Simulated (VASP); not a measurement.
# K (Im-3m) in VASP: single point with PBE

Aim: the single point of K with PBE.

Program: VASP 6.6.1. These are calculated values, not measurements. Logs are shortened: lines on timing, memory, paths and dates and some standing lists are left out, and cuts for length are marked.

## Step 1: The cell of the first run

The structure is cubic, space group Im-3m (No. 229). The conventional cell has a = 5.283 Å, b = 5.283 Å, c = 5.283 Å, α = 90.00°, β = 90.00°, γ = 90.00°.

## Step 2: Single point, PBE

INCAR reads:

```
PREC = Accurate ; ENCUT = 500
EDIFF = 1E-6 ; ISMEAR = 0
SIGMA = 0.1 ; LREAL = False
LASPH = True ; NELM = 120
ALGO = Normal ; ISIF = 2
LWAVE = False ; LCHARG = False
GGA = PE ; NBANDS = 10
GGA_COMPAT = False
```

KPOINTS reads:

```
regular mesh
0
Gamma
  12 12 12
```

POSCAR reads:

```
K
1.0
   -2.6413413810      2.6413413810      2.6413413810
    2.6413413810     -2.6413413810      2.6413413810
    2.6413413810      2.6413413810     -2.6413413810
K
1
Direct
    0.0000000000      0.0000000000      0.0000000000
```

Potentials or basis: VASP PAW PBE potentials, release 64 (K_sv).

Started as:

```console
> cat potpaw_PBE.64/K_sv/POTCAR > POTCAR
> mpirun -np 1 vasp_std > vasp.out
```

OUTCAR:

```text
PREC = Accurate
   ENCUT = 500
   EDIFF = 1E-6
   ISMEAR = 0
   LREAL = False
   LASPH = True
   NELM = 120
   ISIF = 2
   GGA = PE

 ion  position               nearest neighbor table
   1  0.000  0.000  0.000-

  LATTYP: Found a body centered cubic cell.
 ALAT       =     5.2826827620

  Lattice vectors:

 A1 = (  -2.6413413810,   2.6413413810,   2.6413413810)
 A2 = (   2.6413413810,  -2.6413413810,   2.6413413810)
 A3 = (   2.6413413810,   2.6413413810,  -2.6413413810)

Analysis of symmetry for initial positions (statically):
=====================================================================
 Subroutine PRICEL returns:
 Original cell was already a primitive cell.

 Routine SETGRP: Setting up the symmetry group for a
 body centered cubic supercell.

 Subroutine GETGRP returns: Found 48 space group operations
 (whereof 48 operations were pure point group operations)
 out of a pool of 48 trial point group operations.

The static configuration has the point symmetry O_h .

Analysis of symmetry for dynamics (positions and initial velocities):
=====================================================================
 Subroutine PRICEL returns:
 Original cell was already a primitive cell.

 Routine SETGRP: Setting up the symmetry group for a
 body centered cubic supercell.

 Subroutine GETGRP returns: Found 48 space group operations
 (whereof 48 operations were pure point group operations)
 out of a pool of 48 trial point group operations.

The dynamic configuration has the point symmetry O_h .

 Subroutine INISYM returns: Found 48 space group operations
 (whereof 48 operations are pure point group operations),
 and found     1 'primitive' translations

----------------------------------------------------------------------------------------

                                     Primitive cell

  volume of cell :      73.7112

  direct lattice vectors                    reciprocal lattice vectors
    -2.641341381  2.641341381  2.641341381     0.000000000  0.189297757  0.189297757
     2.641341381 -2.641341381  2.641341381     0.189297757  0.000000000  0.189297757
     2.641341381  2.641341381 -2.641341381     0.189297757  0.189297757  0.000000000

  length of vectors
     4.574937472  4.574937472  4.574937472     0.267707456  0.267707456  0.267707456

  position of ions in fractional coordinates (direct lattice)
[... 80 lines left out ...]
   NSW    =      0    number of steps for IOM
   IBRION =     -1    ionic relax: 0-MD 1-quasi-New 2-CG
   NFREE  =      0    steps in history (QN), initial steepest desc. (CG)
   ISIF   =      2    stress and relaxation
   ISYM   =      2    0-nonsym 1-usesym 2-fastsym
   POTIM  = 0.5000    time-step for ionic-motion
   TEBEG  =    0.0;   TEEND  =   0.0 temperature during run
   PSTRESS=    0.0 pullay stress
   NELECT =       9.0000    total number of electrons
   NUPDOWN=      -1.0000    fix difference up-down
   EMIN   =  10.00;   EMAX   =-10.00  energy-range for DOS
   EFERMI =   0.00;   METHOD = LEGACY
   ISMEAR =     0;   SIGMA  =   0.10  broadening in eV -4-tet -1-fermi 0-gaus
   EFERMI_NEDOS =   21; number of points for ismear=-14 and -15
   IALGO  =     38    algorithm
   IMIX   =      4    mixing-type and parameters
     AMIX     =   0.40;   BMIX     =  1.00
     AMIX_MAG =   1.60;   BMIX_MAG =  1.00
  volume/ion in A,a.u.               =      73.71       497.43
  Fermi-wavevector in a.u.,A,eV,Ry     =   0.812165  1.534770  8.974574  0.659613
  Thomas-Fermi vector in A             =   1.921658
   LORBIT       =      0    0 simple, 1 ext, 2 COOP (PROOUT), +10 PAW based schemes
   GGA     = PE    functional components
   LHFCALC =     F    Hartree Fock is set to
   AEXX    =    0.0000 exact exchange contribution
   IVDW    =     0    specifies the selected vdW correction
   LEPSILON=     F    determine dielectric tensor
   LRPA    =     F    only Hartree local field effects (RPA)
 non-spin polarized calculation
 Gauss-broadening in eV      SIGMA  =   0.10
  energy-cutoff  :      500.00
  volume of cell :       73.71
 maximum number of plane-waves:      1920
 NGX is ok and might be reduce to    36

 number of electron       9.0000001 magnetization

 Free energy of the ion-electron system (eV)
  ---------------------------------------------------
  ext. energy  EPLUGINS =         0.00000000
  ---------------------------------------------------
  free energy    TOTEN  =        -1.04830148 eV

  energy without entropy =       -1.04339236  energy(sigma->0) =       -1.04584692

 E-fermi :  -0.1361     XC(G=0):  -5.6459

 val. band max:       -0.1573442577   @ k =   0.2500   0.2500   0.0000
 cond. band min:      -0.0915416607   @ k =   0.3333   0.1667  -0.0000
 fundamental gap:      0.0658025970
 Fermi energy:        -0.1360725525

 k-point     1 :       0.0000    0.0000    0.0000
  band No.  band energies     occupation
      1     -32.2580      2.00000
      2     -15.7076      2.00000
      3     -15.7076      2.00000
      4     -15.7076      2.00000
      5      -2.2779      2.00000
      6       4.1674      0.00000
      7       4.1674      0.00000
      8       4.1674      0.00000
      9       5.0753      0.00000
     10       5.0753      0.00000
[... 287 lines left out ...]
 k-point    24 :       0.4167    0.0833    0.0833
  band No.  band energies     occupation
      1     -32.2539      2.00000
      2     -15.7698      2.00000
      3     -15.7327      2.00000
      4     -15.7118      2.00000
      5       0.4962      0.00000
      6       0.6475      0.00000
      7       2.6494      0.00000
      8       4.4641      0.00000
      9       5.5865      0.00000
     10       5.6222      0.00000

 [... further k-points ...]

------------------------ aborting loop because EDIFF is reached ----------------------------------------

  FORCE on cell =-STRESS in cart. coord.  units (eV):
  Direction    XX          YY          ZZ          XY          YZ          ZX
  --------------------------------------------------------------------------------------
  -------------------------------------------------------------------------------------
  Total       -0.0038409     -0.0038409     -0.0038409      0.0000000      0.0000000     -0.0000000
  in kB       -0.0834844     -0.0834844     -0.0834844      0.0000000      0.0000000     -0.0000000
  external PRESSURE =      -0.0834844 kB  Pullay stress =       0.0000000 kB

 VOLUME and BASIS-vectors are now :
 -----------------------------------------------------------------------------
  energy-cutoff  :      500.00
  volume of cell :       73.71
      direct lattice vectors                 reciprocal lattice vectors
    -2.641341381  2.641341381  2.641341381     0.000000000  0.189297757  0.189297757
     2.641341381 -2.641341381  2.641341381     0.189297757  0.000000000  0.189297757
     2.641341381  2.641341381 -2.641341381     0.189297757  0.189297757  0.000000000

 POSITION                                       TOTAL-FORCE (eV/Angst)
 -----------------------------------------------------------------------------------
      0.00000      0.00000      0.00000        -0.000000     -0.000000     -0.000000
 -----------------------------------------------------------------------------------
    total drift:                               -0.000000      0.000000      0.000000

  FREE ENERGIE OF THE ION-ELECTRON SYSTEM (eV)
  ---------------------------------------------------
  free  energy   TOTEN  =        -1.0483014783 eV

  energy  without entropy=       -1.0433923623  energy(sigma->0) =       -1.04584692
```

OSZICAR:

```text
N       E                     dE             d eps       ncg     rms          rms(c)
DAV:   1     0.456036981899E+02    0.45604E+02   -0.35423E+03  1440   0.673E+02
DAV:   2     0.476579360356E+00   -0.45127E+02   -0.44559E+02  1550   0.193E+02
DAV:   3    -0.100017868135E+01   -0.14768E+01   -0.14698E+01  2268   0.279E+01
DAV:   4    -0.104671028813E+01   -0.46532E-01   -0.46489E-01  1944   0.430E+00
DAV:   5    -0.104766783708E+01   -0.95755E-03   -0.95693E-03  2208   0.460E-01    0.199E+00
DAV:   6    -0.104782145003E+01   -0.15361E-03   -0.14439E-03  2248   0.237E-01    0.123E+00
DAV:   7    -0.104822844833E+01   -0.40700E-03   -0.27420E-03  2184   0.328E-01    0.528E-02
DAV:   8    -0.104828643522E+01   -0.57987E-04   -0.11905E-04  1806   0.126E-01    0.185E-02
DAV:   9    -0.104830263177E+01   -0.16197E-04   -0.14394E-05  1772   0.298E-02    0.726E-03
DAV:  10    -0.104830153666E+01    0.10951E-05   -0.29085E-06  2182   0.135E-02    0.117E-03
DAV:  11    -0.104830147831E+01    0.58358E-07   -0.34678E-08   964   0.171E-03
   1 F= -.10483015E+01 E0= -.10458469E+01  d E =-.490912E-02
```

stdout:

```text
POSCAR found type information on POSCAR K
 POSCAR found :  1 types and       1 ions
 scaLAPACK will be used
 LDA part: xc-table for (Slater+PW92), standard interpolation
 POSCAR, INCAR and KPOINTS ok, starting setup
 FFT: planning ... GRIDC
 FFT: planning ... GRID_SOFT
 FFT: planning ... GRID
 WAVECAR not read
 entering main loop
```

It took 27 s on 1 thread of Intel Xeon (Emerald Rapids), shared host; peak memory 0.22 GiB.

What came out:

| Property | Result |
| --- | --- |
| Free energy | -1.0483 eV |
| Pressure | 0.0 GPa |
| Band gap on the k mesh | zero (an odd number of electrons rules out a gap without spin polarisation) |

The gap in the log of VASP goes by the Fermi energy; the results here count the filled bands.